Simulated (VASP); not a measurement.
Write the native input for VASP 6.6.1 that does the following.

```
Task                   : single point
Functional             : r2SCAN
Potentials or basis    : VASP PAW PBE potentials, release 64 (Na_pv, H, F)
Cutoff                 : 520 eV
k mesh                 : 8 × 8 × 8
Occupations            : gaussian, width 0.01 eV
Spin                   : no spin polarisation
Dipole correction      : no
Further INCAR settings : ALGO = Normal; EDIFF = 1e-06; NBANDS = 19
```

The system is NaHF2.

```
Na H F
1.0
     1.55225    0.89619    4.59413
    -1.55225    0.89619    4.59413
     0.00000   -1.79238    4.59413
Na H F
1 1 2
Direct
  0.00000 0.00000 0.00000
  0.50000 0.50000 0.50000
  0.41894 0.41894 0.41894
  0.58106 0.58106 0.58106
```

The input as run:

POSCAR

```
NaHF2
1.0
    1.5522505359      0.8961922647      4.5941284130
   -1.5522505359      0.8961922647      4.5941284130
    0.0000000000     -1.7923845294      4.5941284130
Na H F
1 1 2
Direct
    0.0000000000      0.0000000000      0.0000000000
    0.5000000000      0.5000000000      0.5000000000
    0.4189412697      0.4189412697      0.4189412697
    0.5810587303      0.5810587303      0.5810587303
```

INCAR.step1

```
SYSTEM = NaHF2
PREC = Accurate
ENCUT = 520
ISMEAR = 0
SIGMA = 0.01
LREAL = .FALSE.
LASPH = .TRUE.
NELM = 80
NBANDS = 19
GGA = PE
ALGO = Normal
EDIFF = 1E-4
LWAVE = .TRUE.
LCHARG = .FALSE.
```

INCAR.step2

```
SYSTEM = NaHF2
PREC = Accurate
ENCUT = 520
EDIFF = 1E-6
ISMEAR = 0
SIGMA = 0.01
LREAL = .FALSE.
LASPH = .TRUE.
NELM = 80
ALGO = Normal
ISIF = 2
LWAVE = .FALSE.
LCHARG = .FALSE.
METAGGA = R2SCAN
LMIXTAU = .TRUE.
NBANDS = 19
ISTART = 1
```

KPOINTS

```
Automatic mesh
0
G
  8 8 8
  0 0 0
```

Potentials or basis: VASP PAW PBE potentials, release 64 (Na_pv, H, F).

Run with:

```console
$ cat potpaw_PBE.64/Na_pv/POTCAR potpaw_PBE.64/H/POTCAR potpaw_PBE.64/F/POTCAR > POTCAR
$ cp INCAR.step1 INCAR
$ mpirun -np 1 vasp_std > vasp.out
$ cp INCAR.step2 INCAR
$ mpirun -np 1 vasp_std > vasp.out
```

Results of the run:

| Item | Value |
| --- | --- |
| Pressure | 9.7 GPa |
| Largest force | 0.101 eV/Å |
| Band gap on the k mesh | 8.56 eV (least direct gap 8.81 eV) |

Caveat: the cell stands under pressure; the PAW data sets were made with another functional, which shifts forces and pressure a little.

Run time: 5.8 min on 1 thread of Intel(R) Xeon(R) 6975P-C (Granite Rapids) (shared host), peak memory 0.26 GiB.
